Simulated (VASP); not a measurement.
Input of a VASP 6.6.1 run:

INCAR

```
ALGO = Normal
EDIFF = 1E-6
ENCUT = 520
GGA = PS
ISIF = 2
ISMEAR = 0
LASPH = T
LCHARG = T
LELF = T
LREAL = F
LVHAR = T
LWAVE = F
NBANDS = 16
NELM = 80
PREC = Accurate
SIGMA = 0.1
```

The input KPOINTS:

```
k-points
0
Gamma
  10 10 10
```

Contents of POSCAR:

```
ZrS
1.0
    0.0023080796      2.5902278765      2.5784757875
    2.5712696779      0.0047062676      2.5760775994
    2.6034255351      2.6199855458     -0.0274495897
Zr S
1 1
Direct
   -0.0346920541      0.0104428030     -0.0023085666
    0.5223744442      0.4693739948      0.4883330470
```

Potentials or basis: VASP PAW PBE potentials, release 64 (Zr_sv, S).

The run is started by

```bash
$ cat potpaw_PBE.64/Zr_sv/POTCAR potpaw_PBE.64/S/POTCAR > POTCAR
$ mpirun -np 1 vasp_std > vasp.out
```

(1) What does it give for the largest force?

(2) What does it give for the band gap on the k mesh?

(3) What does it give for the pressure?

Results:

(1) 1.170 eV/Å.

(2) zero (band 9 reaches 12.45 eV, above the bottom of band 10 at 9.77 eV).

(3) 0.7 GPa.

Caveat: the PAW data sets were made with another functional, which shifts forces and pressure a little.

The PBEsol single point behind this (2 atoms in its input) needed 3.7 min (wall time) on one MPI rank of Intel Xeon 6975P-C. The host was shared, so the time is rough.
